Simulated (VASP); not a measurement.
Input of a VASP 6.6.1 run:

INCAR

```
  PREC = Accurate
  ENCUT = 520
  EDIFF = 1E-6
  ISMEAR = 0
  SIGMA = 0.05
  LREAL = F
  LASPH = T
  NELM = 150
  ALGO = Normal
  ISIF = 2
  LWAVE = F
  LCHARG = T
  ISPIN = 2
  MAGMOM = 0 0 0 0 0 0 0 0 0
  LORBIT = 11
  LMAXMIX = 4
  LDAU = T
  LDAUTYPE = 2
  LDAUL = -1 2 -1
  LDAUU = 0 2 0
  LDAUJ = 0 0 0
  LDAUPRINT = 1
  LELF = T
  LVHAR = T
  NBANDS = 49
```

Contents of KPOINTS:

```
regular mesh
0
Gamma
  3 3 3
```

Contents of POSCAR:

```
Cs2PdI6
1.0
   -4.4935000000      4.4935000000      4.6200000000
    4.4935000000     -4.4935000000      4.6200000000
    4.4935000000      4.4935000000     -4.6200000000
Cs Pd I
2 1 6
Direct
    0.7500000000      0.2500000000      0.5000000000
    0.2500000000      0.7500000000      0.5000000000
    0.0000000000      0.0000000000      0.0000000000
    0.7937900000      0.7937900000      0.5875800000
    0.7937900000      0.2062100000      0.0000000000
    0.2062100000      0.2062100000      0.4124200000
    0.2062100000      0.7937900000      0.0000000000
    0.6500600000      0.6500600000      0.0000000000
    0.3499400000      0.3499400000      0.0000000000
```

Potentials or basis: VASP PAW LDA potentials, release 64 (Cs_sv, Pd, I).

Run with:

```sh
$ cat potpaw_LDA.64/Cs_sv/POTCAR potpaw_LDA.64/Pd/POTCAR potpaw_LDA.64/I/POTCAR > POTCAR
$ mpirun -np 1 vasp_std > vasp.out
```

(1) What does it give for the band gap on the k mesh?

(2) Predict the largest force.

(3) Predict the pressure.

(4) What does it give for the net moment?

## Answers

(1) 0.80 eV (least direct gap 0.95 eV).

(2) 0.369 eV/Å.

(3) -1.7 GPa.

(4) 0.00 μB per cell.

Caveat: spin-orbit coupling is left out, which moves the levels of the heavy elements.

Cost: the LDA+U single point behind this (9 atoms in its input) took 10 min on one MPI rank of Intel Xeon 8481C. The host was shared, so the time is rough.
